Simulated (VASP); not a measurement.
# Al in VASP: single point with PBE+D3(BJ)

Aim: the single point of Al with PBE+D3(BJ).

All numbers are computed with VASP 6.6.1; they aren't measurements. Logs are shortened: lines on timing, memory, paths and dates and some standing lists are left out, and cuts for length are marked.

## (1) The cell of the first run

The cell holds a slab with vacuum, 36 atoms: a = 8.449 Å, b = 8.449 Å, c = 23.974 Å, α = 90.00°, β = 90.00°, γ = 90.00°.

## (2) Single point, PBE+D3(BJ)

Contents of INCAR:

```
SYSTEM = Al
ALGO = Normal
DIPOL = 0.5 0.5 0.464
EDIFF = 1E-6
ENCUT = 400
GGA = PE
GGA_COMPAT = .FALSE.
IDIPOL = 3
ISIF = 2
ISMEAR = 0
IVDW = 12
LASPH = .TRUE.
LCHARG = .FALSE.
LDIPOL = .TRUE.
LREAL = Auto
LWAVE = .FALSE.
NBANDS = 78
NELM = 120
NELMDL = -8
PREC = Accurate
SIGMA = 0.1
```

Contents of KPOINTS:

```
k-points
0
G
  3 3 1
  0 0 0
```

Contents of POSCAR:

```
Al
1.0
    8.4486369609      0.0000000000      0.0000000000
    0.0000000000      8.4486369609      0.0000000000
    0.0000000000      0.0000000000     23.9740884869
Al
36
Direct
    0.1666666667      0.1666666667      0.3336936044
    0.1666666667      0.5000000000      0.3336936044
    0.1666666667      0.8333333333      0.3336936044
    0.5000000000      0.1666666667      0.3336936044
    0.5000000000      0.5000000000      0.3336936044
    0.5000000000      0.8333333333      0.3336936044
    0.8333333333      0.1666666667      0.3336936044
    0.8333333333      0.5000000000      0.3336936044
    0.8333333333      0.8333333333      0.3336936044
    0.3333333333      0.3333333333      0.4167567344
    0.3333333333      0.6666666667      0.4167567344
    0.3333333333      0.0000000000      0.4167567344
    0.6666666667      0.3333333333      0.4167567344
    0.6666666667      0.6666666667      0.4167567344
    0.6666666667      0.0000000000      0.4167567344
    0.0000000000      0.3333333333      0.4167567344
    0.0000000000      0.6666666667      0.4167567344
    0.0000000000      0.0000000000      0.4167567344
    0.4986672692      0.5007971751      0.5093913064
    0.4988708341      0.8313937198      0.5095798636
    0.5003662994      0.1670823997      0.5079280327
    0.8334203549      0.4993794845      0.5084975287
    0.8344717495      0.8327730244      0.5083445605
    0.8345080135      0.1669670107      0.5084590257
    0.1680900624      0.5007028848      0.5098501184
    0.1685831698      0.8308516888      0.5101141868
    0.1667980373      0.1662425712      0.5082758354
    0.6652225008      0.6661398444      0.5944596028
    0.6690861092      0.0010747923      0.5943493540
    0.6672573997      0.3333046441      0.5963475374
   -0.0020224842      0.6657080160      0.5949417029
    0.0017356308     -0.0009370508      0.5967460141
    0.0003161896      0.3320164890      0.5964032428
    0.3324312895      0.6638298250      0.6083660640
    0.3348022814      0.0014076824      0.5938650642
    0.3339698010      0.3325495861      0.5949184807
```

Potentials or basis: VASP PAW PBE potentials, release 64 (Al).

The run is started by

```bash
> cat potpaw_PBE.64/Al/POTCAR > POTCAR
> mpirun -np 1 vasp_std > vasp.out
```

OUTCAR:

```text
SYSTEM = Al
   EDIFF = 1E-6
   ENCUT = 400
   GGA = PE
   ISIF = 2
   ISMEAR = 0
   IVDW = 12
   LASPH = .TRUE.
   LREAL = Auto
   NELM = 120
   NELMDL = -8
   PREC = Accurate
 IVDW          = 12

 ion  position               nearest neighbor table
   1  0.167  0.167  0.334-  10 2.82  12 2.82  16 2.82   4 2.82   2 2.82  18 2.82   3 2.82   7 2.82

   2  0.167  0.500  0.334-  10 2.82  11 2.82   5 2.82   1 2.82   3 2.82  16 2.82  17 2.82   8 2.82

   3  0.167  0.833  0.334-  11 2.82  12 2.82  17 2.82   6 2.82   2 2.82  18 2.82   1 2.82   9 2.82

   4  0.500  0.167  0.334-  10 2.82  13 2.82   7 2.82   1 2.82   5 2.82  12 2.82  15 2.82   6 2.82

   5  0.500  0.500  0.334-   2 2.82   4 2.82   6 2.82   8 2.82  10 2.82  11 2.82  13 2.82  14 2.82

   6  0.500  0.833  0.334-  11 2.82  14 2.82   9 2.82   3 2.82   5 2.82  12 2.82  15 2.82   4 2.82
[... 55 lines left out ...]
  34  0.332  0.664  0.608-  36 2.82  28 2.83  31 2.84  35 2.87  25 3.07  26 3.08  19 3.08  20 3.10

  35  0.335  0.001  0.594-  36 2.80  32 2.81  29 2.82  20 2.84  26 2.84  21 2.86  27 2.86  34 2.87

  36  0.334  0.333  0.595-  35 2.80  30 2.82  34 2.82  33 2.82  25 2.85  19 2.86  21 2.88  27 2.88

  LATTYP: Found a simple tetragonal cell.
 ALAT       =     8.4486369609
 C/A-ratio  =     2.8376279627

  Lattice vectors:

 A1 = (   8.4486369609,   0.0000000000,   0.0000000000)
 A2 = (   0.0000000000,   8.4486369609,   0.0000000000)
 A3 = (   0.0000000000,   0.0000000000,  23.9740884869)

Analysis of symmetry for initial positions (statically):
=====================================================================
 Subroutine PRICEL returns:
 Original cell was already a primitive cell.

 Routine SETGRP: Setting up the symmetry group for a
 simple tetragonal supercell.

 Subroutine GETGRP returns: Found  1 space group operations
 (whereof  1 operations were pure point group operations)
 out of a pool of 16 trial point group operations.

The static configuration has the point symmetry C_1 .

Analysis of symmetry for dynamics (positions and initial velocities):
=====================================================================
 Subroutine PRICEL returns:
 Original cell was already a primitive cell.

 Routine SETGRP: Setting up the symmetry group for a
 simple tetragonal supercell.

 Subroutine GETGRP returns: Found  1 space group operations
 (whereof  1 operations were pure point group operations)
 out of a pool of 16 trial point group operations.

The dynamic configuration has the point symmetry C_1 .

 Subroutine INISYM returns: Found  1 space group operations
 (whereof  1 operations are pure point group operations),
 and found     1 'primitive' translations

----------------------------------------------------------------------------------------

                                     Primitive cell

  volume of cell :    1711.2576

  direct lattice vectors                    reciprocal lattice vectors
     8.448636961  0.000000000  0.000000000     0.118362288  0.000000000  0.000000000
     0.000000000  8.448636961  0.000000000     0.000000000  0.118362288  0.000000000
     0.000000000  0.000000000 23.974088487     0.000000000  0.000000000  0.041711701

  length of vectors
     8.448636961  8.448636961 23.974088487     0.118362288  0.118362288  0.041711701

  position of ions in fractional coordinates (direct lattice)
     0.166666667  0.166666667  0.333693604
     0.166666667  0.500000000  0.333693604
     0.166666667  0.833333333  0.333693604
     0.500000000  0.166666667  0.333693604
     0.500000000  0.500000000  0.333693604
     0.500000000  0.833333333  0.333693604
[... 28 lines left out ...]
     0.334802281  0.001407682  0.593865064
     0.333969801  0.332549586  0.594918481

  ion indices of the primitive-cell ions
   primitive index   ion index
                 1           1
                 2           2
                 3           3
                 4           4
                 5           5
                 6           6
[... 28 lines left out ...]
                35          35
                36          36

----------------------------------------------------------------------------------------

 KPOINTS: k-points

Automatic generation of k-mesh.
 Grid dimensions read from file:
 generate k-points for:    3    3    1

 Generating k-lattice:

  Cartesian coordinates                     Fractional coordinates (reciprocal lattice)
     0.039454096  0.000000000  0.000000000     0.333333333  0.000000000  0.000000000
     0.000000000  0.039454096  0.000000000     0.000000000  0.333333333  0.000000000
     0.000000000  0.000000000  0.041711701     0.000000000  0.000000000  1.000000000

  Length of vectors
     0.039454096  0.039454096  0.041711701

  Shift w.r.t. Gamma in fractional coordinates (k-lattice)
     0.000000000  0.000000000  0.000000000

 Subroutine IBZKPT returns following result:
 ===========================================

 Found      5 irreducible k-points:

 Following reciprocal coordinates:
            Coordinates               Weight
  0.000000  0.000000  0.000000      1.000000
  0.333333  0.000000  0.000000      2.000000
  0.000000  0.333333  0.000000      2.000000
  0.333333  0.333333  0.000000      2.000000
 -0.333333  0.333333  0.000000      2.000000
   k-points           NKPTS =      5   k-points in BZ     NKDIM =      5   number of bands    NBANDS=     78
   number of dos      NEDOS =    301   number of ions     NIONS =     36
   total plane-waves  NPLWV = 501760
   dimension x,y,z NGX =    56 NGY =   56 NGZ =  160
   dimension x,y,z NGXF=   112 NGYF=  112 NGZF=  320
   ions per type =              36
   NGX,Y,Z   is equivalent  to a cutoff of  11.02, 11.02, 11.10 a.u.
   NGXF,Y,Z  is equivalent  to a cutoff of  22.04, 22.04, 22.19 a.u.
 SYSTEM =  Al
   PREC   = accura    normal or accurate (medium, high low for compatibility)
   ISTART =      0    job   : 0-new  1-cont  2-samecut
   ICHARG =      2    charge: 1-file 2-atom 10-const
   ISPIN  =      1    spin polarized calculation?
   LNONCOLLINEAR =      F non collinear calculations
   LSORBIT =      F    spin-orbit coupling
   LASPH  =      T    aspherical Exc in radial PAW
   ENCUT  =  400.0 eV  29.40 Ry    5.42 a.u.  13.78 13.78 39.10*2*pi/ulx,y,z
   NELM   =    120;   NELMIN=  2; NELMDL= -8     # of ELM steps
   EDIFF  = 0.1E-05   stopping-criterion for ELM
   LREAL  =      T    real-space projection
   EDIFFG = 0.1E-04   stopping-criterion for IOM
   NSW    =      0    number of steps for IOM
   IBRION =     -1    ionic relax: 0-MD 1-quasi-New 2-CG
   NFREE  =      0    steps in history (QN), initial steepest desc. (CG)
   ISIF   =      2    stress and relaxation
   ISYM   =      2    0-nonsym 1-usesym 2-fastsym
   POTIM  = 0.5000    time-step for ionic-motion
   TEBEG  =    0.0;   TEEND  =   0.0 temperature during run
   PSTRESS=    0.0 pullay stress
   NELECT =     108.0000    total number of electrons
   NUPDOWN=      -1.0000    fix difference up-down
   EMIN   =  10.00;   EMAX   =-10.00  energy-range for DOS
   EFERMI =   0.00;   METHOD = LEGACY
   ISMEAR =     0;   SIGMA  =   0.10  broadening in eV -4-tet -1-fermi 0-gaus
   EFERMI_NEDOS =   21; number of points for ismear=-14 and -15
   IALGO  =     38    algorithm
   IMIX   =      4    mixing-type and parameters
     AMIX     =   0.40;   BMIX     =  1.00
     AMIX_MAG =   1.60;   BMIX_MAG =  1.00
  volume/ion in A,a.u.               =      47.53       320.78
  Fermi-wavevector in a.u.,A,eV,Ry     =   0.651795  1.231714  5.780253  0.424837
  Thomas-Fermi vector in A             =   1.721509
   LORBIT       =      0    0 simple, 1 ext, 2 COOP (PROOUT), +10 PAW based schemes
   GGA     = PE    functional components
   LHFCALC =     F    Hartree Fock is set to
   AEXX    =    0.0000 exact exchange contribution
   IVDW    =    12    specifies the selected vdW correction
   LEPSILON=     F    determine dielectric tensor
   LRPA    =     F    only Hartree local field effects (RPA)
 non-spin polarized calculation
 Gauss-broadening in eV      SIGMA  =   0.10
  energy-cutoff  :      400.00
  volume of cell :     1711.26
 maximum number of plane-waves:     31106
   NGX = 27   NGY = 27   NGZ = 79

 dipolmoment           0.000000      0.000000      0.008302 electrons x Angstroem

 number of electron     108.0000000 magnetization

 dipolmoment           0.000000      0.000000     -0.018424 electrons x Angstroem

 Free energy of the ion-electron system (eV)
  ---------------------------------------------------
  ext. energy  EPLUGINS =         0.00000000
  ---------------------------------------------------
  free energy    TOTEN  =      -126.66769164 eV

  energy without entropy =     -126.63323127  energy(sigma->0) =     -126.65046145

 E-fermi :   0.0143     XC(G=0):  -4.3647

 val. band max:       -0.1330736201   @ k =   0.3333   0.0000   0.0000
 cond. band min:       0.0845491393   @ k =   0.3333   0.0000   0.0000
 fundamental gap:      0.2176227594
 Fermi energy:         0.0143057785

 k-point     1 :       0.0000    0.0000    0.0000
  band No.  band energies     occupation
      1     -10.6717      2.00000
      2      -9.4874      2.00000
      3      -8.6475      2.00000
      4      -8.6152      2.00000
      5      -8.6135      2.00000
      6      -8.5982      2.00000
[... 334 lines left out ...]
     65       1.4203      0.00000
     66       1.4252      0.00000
 [bands above 66 left out]

------------------------ aborting loop because EDIFF is reached ----------------------------------------

 vacuum level on the upper side and lower side of the slab       (xc-potential included)        -0.109        -0.075

 Edisp (eV)   -8.66538

 E8    (eV) :    -4.0239

  FORCE on cell =-STRESS in cart. coord.  units (eV):
  Direction    XX          YY          ZZ          XY          YZ          ZX
  --------------------------------------------------------------------------------------
  -------------------------------------------------------------------------------------
  Total     -29.07378   -29.05284     7.63445     0.00819     0.02613    -0.00596
  in kB     -27.22054   -27.20093     7.14781     0.00767     0.02446    -0.00558
  external pressure =      -15.76 kB  Pullay stress =        0.00 kB

 VOLUME and BASIS-vectors are now :
 -----------------------------------------------------------------------------
  energy-cutoff  :      400.00
  volume of cell :     1711.26
      direct lattice vectors                 reciprocal lattice vectors
     8.448636961  0.000000000  0.000000000     0.118362288  0.000000000  0.000000000
     0.000000000  8.448636961  0.000000000     0.000000000  0.118362288  0.000000000
     0.000000000  0.000000000 23.974088487     0.000000000  0.000000000  0.041711701

 POSITION                                       TOTAL-FORCE (eV/Angst)
 -----------------------------------------------------------------------------------
      1.40811      1.40811      8.00000         0.005754     -0.000369     -0.444713
      1.40811      4.22432      8.00000         0.003964      0.006413     -0.421457
      1.40811      7.04053      8.00000         0.004378     -0.005269     -0.424043
      4.22432      1.40811      8.00000        -0.007526     -0.001705     -0.448605
      4.22432      4.22432      8.00000        -0.006795      0.006789     -0.423128
      4.22432      7.04053      8.00000        -0.006273     -0.004654     -0.428830
[... 28 lines left out ...]
      2.82862      0.01189     14.23737         0.013742     -0.085920      0.154981
      2.82159      2.80959     14.26263        -0.001532      0.007162      0.083744
 -----------------------------------------------------------------------------------
    total drift:                                0.001521      0.001644      0.000264

  FREE ENERGIE OF THE ION-ELECTRON SYSTEM (eV)
  ---------------------------------------------------
  free  energy   TOTEN  =      -135.3330738001 eV

  energy  without entropy=     -135.2986134269  energy(sigma->0) =     -135.31584361

 vacuum level on the upper side and lower side of the slab         4.279         4.315
```

Wall time 29 min (1 thread of Oxide Virtual Turin-like, shared host); peak memory 0.98 GiB.

What came out:

| Item | Value |
| --- | --- |
| Free energy | -135.3331 eV |
| Largest force | 0.482 eV/Å |
| Band gap on the k mesh | zero (bands 54 and 55 overlap by 0.38 eV) |
| Dispersion energy per atom | -0.241 eV |

Forces in eV/Å, atoms in the order of the input:
```
Al   0.006  0.000 -0.445
Al   0.004  0.006 -0.421
Al   0.004 -0.005 -0.424
Al  -0.008 -0.002 -0.449
Al  -0.007  0.007 -0.423
Al  -0.006 -0.005 -0.429
Al   0.001  0.000 -0.447
Al   0.002  0.007 -0.442
Al   0.000 -0.007 -0.448
Al  -0.009  0.017  0.411
Al  -0.005  0.000  0.482
Al  -0.004 -0.019  0.422
Al  -0.011  0.021  0.434
Al  -0.009  0.000  0.422
Al  -0.016 -0.023  0.441
Al   0.021  0.025  0.438
Al   0.018 -0.004  0.426
Al   0.022 -0.023  0.448
Al  -0.006  0.012  0.034
Al  -0.008 -0.005 -0.005
Al   0.045 -0.003 -0.022
Al   0.003 -0.028 -0.028
Al  -0.008  0.040 -0.036
Al  -0.003 -0.014  0.006
Al   0.002  0.010  0.021
Al   0.007  0.000  0.003
Al  -0.037 -0.003 -0.018
Al   0.000  0.029  0.115
Al  -0.035 -0.037  0.087
Al  -0.005 -0.001 -0.015
Al   0.041 -0.001  0.105
Al  -0.004  0.001 -0.026
Al   0.005  0.012 -0.007
Al  -0.012  0.073 -0.450
Al   0.014 -0.086  0.155
Al  -0.002  0.007  0.084
```

The gap in the log of VASP goes by the Fermi energy; the results here count the filled bands.